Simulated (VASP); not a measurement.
Set up this calculation in VASP 6.6.1, as the native input.

```yaml
Task: single point
Functional: revPBE
Potentials_or_basis: VASP PAW PBE potentials, release 64 (Rb_sv)
Cutoff: 520 eV
k_mesh: 6 × 6 × 6
Occupations: fermi-dirac, width 0.1 eV
Spin: no spin polarisation
Dipole_correction: no
Further_INCAR_settings: ALGO = Normal; EDIFF = 1e-06; NBANDS = 16
```

The structure of Rb lies in POSCAR:

```
Rb
1.0
    0.0000000000      5.2418457028      5.2418457028
    5.2418457028      0.0000000000      5.2418457028
    5.2418457028      5.2418457028      0.0000000000
Rb
2
Direct
    0.1250000000      0.1250000000      0.1250000000
    0.8750000000      0.8750000000      0.8750000000
```

This isn't the form of Rb at room conditions, which is bcc.

The input as run:

INCAR

```
SYSTEM = Rb
PREC = Accurate ; ENCUT = 520
EDIFF = 1E-6 ; ISMEAR = -1
SIGMA = 0.1 ; LREAL = .FALSE.
LASPH = .TRUE. ; NELM = 60
ALGO = Normal ; ISIF = 2
LWAVE = .FALSE. ; LCHARG = .FALSE.
GGA = RE ; NBANDS = 16
```

KPOINTS

```
regular mesh
0
G
  6 6 6
  0 0 0
```

Potentials or basis: VASP PAW PBE potentials, release 64 (Rb_sv).

Command:

```sh
$ cat potpaw_PBE.64/Rb_sv/POTCAR > POTCAR
$ mpirun -np 1 vasp_std > vasp.out
```

It gave:

```yaml
Pressure: 0.1 GPa
Band_gap_on_the_k_mesh: zero (bands 9 and 10 overlap by 0.14 eV)
```

Caveat: the PAW data sets were made with another functional, which shifts forces and pressure a little.

Run time: 2.8 min on 1 thread of Oxide Virtual Turin-like Processor (shared host), peak memory 0.4 GiB.
